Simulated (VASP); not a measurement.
# AlGa3Sb2 (P6/mmm) in VASP: relaxation of cell and atoms with PBE

Aim: the relaxation of cell and atoms of AlGa3Sb2 with PBE.

Program: VASP 6.6.1. These are calculated values, not measurements. Logs are shortened: lines on timing, memory, paths and dates and some standing lists are left out, and cuts for length are marked.

### 1 The cell of the first run

It takes space group P6/mmm (No. 191, hexagonal). Conventional cell: a = 4.490 Å, b = 4.490 Å, c = 8.195 Å, α = 90.00°, β = 90.00°, γ = 120.00°. Within 2.7 Å of Al (site symmetry 6/mmm) lie 2 Sb at 2.04 Å. Within 3.4 Å of Ga (site symmetry -6m2) lie 6 Ga at 2.59 Å and 6 Sb at 3.31 Å. Ga (site symmetry 6/mmm) has 2 Sb at 2.06 Å and 6 Ga at 2.59 Å within 2.7 Å. Within 2.7 Å of Sb (site symmetry 6mm) lie 1 Al at 2.04 Å and 1 Ga at 2.06 Å.

The cell was generated, and may not be a known phase.

### 2 Relaxation of cell and atoms, PBE

Contents of INCAR:

```
  PREC = Accurate
  ENCUT = 500
  EDIFF = 1E-7
  ISMEAR = 0
  SIGMA = 0.1
  LREAL = F
  LASPH = T
  NELM = 120
  ALGO = Normal
  ISIF = 3
  LWAVE = F
  LCHARG = F
  GGA = PE
  IBRION = 2
  NSW = 90
  EDIFFG = -0.04
  GGA_COMPAT = F
  NELMIN = 4
```

Contents of KPOINTS:

```
Automatic mesh
0
Gamma
  6 6 2
```

Contents of POSCAR:

```
AlGa3Sb2
1.0
    4.4900848800      0.0000000000      0.0000000000
   -2.2450424400      3.8885275700      0.0000000000
    0.0000000000      0.0000000000      8.1951744700
Al Ga Sb
1 3 2
Direct
    0.0000000000      0.0000000000      0.0000000000
    0.3333333300      0.6666666700      0.5000000000
    0.6666666700      0.3333333300      0.5000000000
    0.0000000000      0.0000000000      0.5000000000
    0.0000000000      0.0000000000      0.7508386300
    0.0000000000      0.0000000000      0.2491613700
```

Potentials or basis: VASP PAW PBE potentials, release 64 (Al, Ga_d, Sb_d_GW).

Run with:

```
> cat potpaw_PBE.64/Al/POTCAR potpaw_PBE.64/Ga_d/POTCAR potpaw_PBE.64/Sb_d_GW/POTCAR > POTCAR
> mpirun -np 1 vasp_std > vasp.out
```

OUTCAR:

```text
PREC = Accurate
   ENCUT = 500
   EDIFF = 1E-7
   ISMEAR = 0
   LREAL = F
   LASPH = T
   NELM = 120
   ISIF = 3
   GGA = PE
   IBRION = 2
   NSW = 90
   EDIFFG = -0.04
   NELMIN = 4

 ion  position               nearest neighbor table
   1  0.000  0.000  0.000-   5 2.04   6 2.04
   2  0.333  0.667  0.500-   3 2.59   4 2.59   3 2.59   4 2.59   4 2.59   3 2.59
   3  0.667  0.333  0.500-   2 2.59   4 2.59   2 2.59   4 2.59   4 2.59   2 2.59
   4  0.000  0.000  0.500-   5 2.06   6 2.06   2 2.59   3 2.59   2 2.59   3 2.59   3 2.59   2 2.59

   5  0.000  0.000  0.751-   1 2.04   4 2.06
   6  0.000  0.000  0.249-   1 2.04   4 2.06

  LATTYP: Found a hexagonal cell.
 ALAT       =     4.4900848800
 C/A-ratio  =     1.8251713919

  Lattice vectors:

 A1 = (   4.4900848800,   0.0000000000,   0.0000000000)
 A2 = (  -2.2450424400,   3.8885275700,   0.0000000000)
 A3 = (   0.0000000000,   0.0000000000,   8.1951744700)

Analysis of symmetry for initial positions (statically):
=====================================================================
 Subroutine PRICEL returns:
 Original cell was already a primitive cell.

 Routine SETGRP: Setting up the symmetry group for a
 hexagonal supercell.

 Subroutine GETGRP returns: Found 24 space group operations
 (whereof 24 operations were pure point group operations)
 out of a pool of 24 trial point group operations.

The static configuration has the point symmetry D_6h.

Analysis of symmetry for dynamics (positions and initial velocities):
=====================================================================
 Subroutine PRICEL returns:
 Original cell was already a primitive cell.

 Routine SETGRP: Setting up the symmetry group for a
 hexagonal supercell.

 Subroutine GETGRP returns: Found 24 space group operations
 (whereof 24 operations were pure point group operations)
 out of a pool of 24 trial point group operations.

The dynamic configuration has the point symmetry D_6h.

 Subroutine INISYM returns: Found 24 space group operations
 (whereof 24 operations are pure point group operations),
 and found     1 'primitive' translations

----------------------------------------------------------------------------------------

                                     Primitive cell

  volume of cell :     143.0863

  direct lattice vectors                    reciprocal lattice vectors
     4.490084880  0.000000000  0.000000000     0.222712939  0.128583375  0.000000000
    -2.245042440  3.888527570  0.000000000     0.000000000  0.257166751  0.000000000
     0.000000000  0.000000000  8.195174470     0.000000000  0.000000000  0.122023028

  length of vectors
     4.490084880  4.490084879  8.195174470     0.257166751  0.257166751  0.122023028

[... 77 lines left out ...]
   EDIFF  = 0.1E-06   stopping-criterion for ELM
   LREAL  =      F    real-space projection
   EDIFFG = -.4E-01   stopping-criterion for IOM
   NSW    =     90    number of steps for IOM
   IBRION =      2    ionic relax: 0-MD 1-quasi-New 2-CG
   NFREE  =      1    steps in history (QN), initial steepest desc. (CG)
   ISIF   =      3    stress and relaxation
   ISYM   =      2    0-nonsym 1-usesym 2-fastsym
   POTIM  = 0.5000    time-step for ionic-motion
   TEBEG  =    0.0;   TEEND  =   0.0 temperature during run
   PSTRESS=    0.0 pullay stress
   NELECT =      72.0000    total number of electrons
   NUPDOWN=      -1.0000    fix difference up-down
   EMIN   =  10.00;   EMAX   =-10.00  energy-range for DOS
   EFERMI =   0.00;   METHOD = LEGACY
   ISMEAR =     0;   SIGMA  =   0.10  broadening in eV -4-tet -1-fermi 0-gaus
   EFERMI_NEDOS =   21; number of points for ismear=-14 and -15
   IALGO  =     38    algorithm
   IMIX   =      4    mixing-type and parameters
     AMIX     =   0.40;   BMIX     =  1.00
     AMIX_MAG =   1.60;   BMIX_MAG =  1.00
  volume/ion in A,a.u.               =      23.85       160.93
  Fermi-wavevector in a.u.,A,eV,Ry     =   1.302126  2.460661 23.069116  1.695532
  Thomas-Fermi vector in A             =   2.433215
   LORBIT       =      0    0 simple, 1 ext, 2 COOP (PROOUT), +10 PAW based schemes
   GGA     = PE    functional components
   LHFCALC =     F    Hartree Fock is set to
   AEXX    =    0.0000 exact exchange contribution
   IVDW    =     0    specifies the selected vdW correction
   LEPSILON=     F    determine dielectric tensor
   LRPA    =     F    only Hartree local field effects (RPA)
 conjugate gradient relaxation of ions
 non-spin polarized calculation
 Gauss-broadening in eV      SIGMA  =   0.10
  energy-cutoff  :      500.00
  volume of cell :      143.09
 maximum number of plane-waves:      3648
 NGX is ok and might be reduce to    36

--------------------------------------- Ionic step        1  -------------------------------------------

 number of electron      72.0000065 magnetization

 Free energy of the ion-electron system (eV)
  ---------------------------------------------------
  ext. energy  EPLUGINS =         0.00000000
  ---------------------------------------------------
  free energy    TOTEN  =        -7.90581353 eV

  energy without entropy =       -7.89147827  energy(sigma->0) =       -7.89864590

 E-fermi :   5.0312     XC(G=0):  -9.6130

 val. band max:        4.9960354784   @ k =   0.0000   0.0000   0.0000
 cond. band min:       5.0324176389   @ k =   0.1667   0.1667   0.0000
 fundamental gap:      0.0363821605
 Fermi energy:         5.0311522012

 k-point     1 :       0.0000    0.0000    0.0000
  band No.  band energies     occupation
      1     -25.0139      2.00000
      2     -24.9023      2.00000
      3     -24.5441      2.00000
      4     -24.5441      2.00000
      5     -24.5339      2.00000
      6     -24.5339      2.00000
[... 746 lines left out ...]
  FREE ENERGIE OF THE ION-ELECTRON SYSTEM (eV)
  ---------------------------------------------------
  free  energy   TOTEN  =       -16.5574296258 eV

  energy  without entropy=      -16.5382254247  energy(sigma->0) =      -16.54782753

[... ionic steps 4 to 9 ...]

--------------------------------------- Ionic step       10  -------------------------------------------

 number of electron      71.9999876 magnetization

------------------------ aborting loop because EDIFF is reached ----------------------------------------
[... 75 lines left out ...]
--------------------------------------- Ionic step       12  -------------------------------------------

 number of electron      71.9999864 magnetization

 Free energy of the ion-electron system (eV)
  ---------------------------------------------------
  ext. energy  EPLUGINS =         0.00000000
  ---------------------------------------------------
  free energy    TOTEN  =       -16.60643088 eV

  energy without entropy =      -16.57730861  energy(sigma->0) =      -16.59186974

 E-fermi :   1.7681     XC(G=0):  -8.0604

 val. band max:        1.7302934359   @ k =   0.5000  -0.0000   0.0000
 cond. band min:       1.7718811499   @ k =   0.5000  -0.0000   0.0000
 fundamental gap:      0.0415877140
 Fermi energy:         1.7681499588

 k-point     1 :       0.0000    0.0000    0.0000
  band No.  band energies     occupation
      1     -26.7417      2.00000
      2     -26.7392      2.00000
      3     -26.6897      2.00000
      4     -26.6897      2.00000
      5     -26.6895      2.00000
      6     -26.6895      2.00000
[... 666 lines left out ...]
  FREE ENERGIE OF THE ION-ELECTRON SYSTEM (eV)
  ---------------------------------------------------
  free  energy   TOTEN  =       -16.6064308765 eV

  energy  without entropy=      -16.5773086121  energy(sigma->0) =      -16.59186974

 reached required accuracy - stopping structural energy minimisation
```

CONTCAR:

```text
AlGa3Sb2
   1.00000000000000
     4.8249885446632579   -0.0000000000000000    0.0000000000000000
    -2.4124942723316289    4.1785626511344844    0.0000000000000000
     0.0000000000000000   -0.0000000000000000   10.5517028685123009
  Al              Ga              Sb
     1     3     2
Direct
     0.0000000000000000    0.0000000000000000    0.0000000000000000
     0.3333333300000021    0.6666666699999979    0.5000000000000000
     0.6666666699999979    0.3333333300000021    0.5000000000000000
     0.0000000000000000    0.0000000000000000    0.5000000000000000
     0.0000000000000000    1.0000000000000000    0.7598678349667046
     0.0000000000000000    0.0000000000000000    0.2401321650332953

  0.00000000E+00  0.00000000E+00  0.00000000E+00
  0.00000000E+00  0.00000000E+00  0.00000000E+00
  0.00000000E+00  0.00000000E+00  0.00000000E+00
  0.00000000E+00  0.00000000E+00  0.00000000E+00
  0.00000000E+00  0.00000000E+00  0.00000000E+00
  0.00000000E+00  0.00000000E+00  0.00000000E+00
```

Run time: 17 min. Hardware: 1 thread of Intel Xeon Platinum 8488C (Sapphire Rapids), shared host; peak memory 0.33 GiB.

Results:

* Free energy: -16.6064 eV
* Relaxed volume: 35.46 Å³/atom
* Relaxed cell: a = 4.825 Å, b = 4.825 Å, c = 10.552 Å, α = 90.00°, β = 90.00°, γ = 120.00°
* Space group after relaxing (to 0.1 Å): P6/mmm (No. 191)
* Energy gained by relaxing: 1450.1 meV/atom
* Ionic steps: 12
* Pressure after relaxing: -0.1 GPa
* Largest force after relaxing: 0.025 eV/Å
* Band gap on the k mesh: zero (bands 36 and 37 overlap by 0.33 eV)

Forces on the atoms (eV/Å):
```
Al   0.000  0.000  0.000
Ga   0.000  0.000  0.000
Ga   0.000  0.000  0.000
Ga   0.000  0.000  0.000
Sb   0.000  0.000 -0.025
Sb   0.000  0.000  0.025
```

Step by step:
```
step  energy change (eV)  largest force (eV/Å)  pressure (GPa)  volume (Å³)
   1              0.0000                1.8540           40.36       143.09
   2             -4.9041                0.2505           -8.19       287.11
   3             -8.6516                0.1029           -0.04       207.28
   4             -8.6559                0.0935            0.20       205.90
   5             -8.6571                0.0913            0.41       204.56
   6             -7.6364                0.5378            9.55       172.79
   7             -8.6563                0.0824            0.61       203.25
   8             -8.6717                0.0861            0.32       206.01
   9             -8.6931                0.0622           -0.44       214.35
  10             -8.6986                0.0577           -0.22       214.29
  11             -8.6987                0.0356           -0.25       214.30
  12             -8.7006                0.0249           -0.11       212.74
```

Final structure:
```
CELL_PARAMETERS angstrom
4.82499 0.00000 0.00000
-2.41249 4.17856 0.00000
0.00000 0.00000 10.55170
ATOMIC_POSITIONS crystal
Al 0.00000 0.00000 0.00000
Ga 0.33333 0.66667 0.50000
Ga 0.66667 0.33333 0.50000
Ga 0.00000 0.00000 0.50000
Sb 0.00000 0.00000 0.75987
Sb 0.00000 0.00000 0.24013
```

Levels at points of the mesh, in eV from the Fermi level:
| k point | band 34 | band 35 | band 36 | band 37 | band 38 | band 39 |
| --- | --- | --- | --- | --- | --- | --- |
| (0.00, 0.00, 0.00) | -1.02 | -0.19 | -0.19 | 0.46 | 0.46 | 0.80 |
| (0.50, 0.00, 0.00) | -1.91 | -1.62 | -0.04 | 0.00 | 1.73 | 1.81 |
| (0.00, 0.00, 0.50) | -0.62 | -0.19 | -0.19 | 0.03 | 0.03 | 0.04 |
| (0.50, 0.00, 0.50) | -0.91 | -0.44 | -0.30 | 0.27 | 0.57 | 0.61 |

Caveat: the k points lie up to 0.30 Å⁻¹ apart in the final cell; the volume moved by over 15 % at a fixed basis, so the end points are rough; semilocal functionals underestimate gaps, and a narrow one can read as zero; spin-orbit coupling is left out, which moves the levels of the heavy elements.

The gap in the log of VASP goes by the Fermi energy; the results here count the filled bands.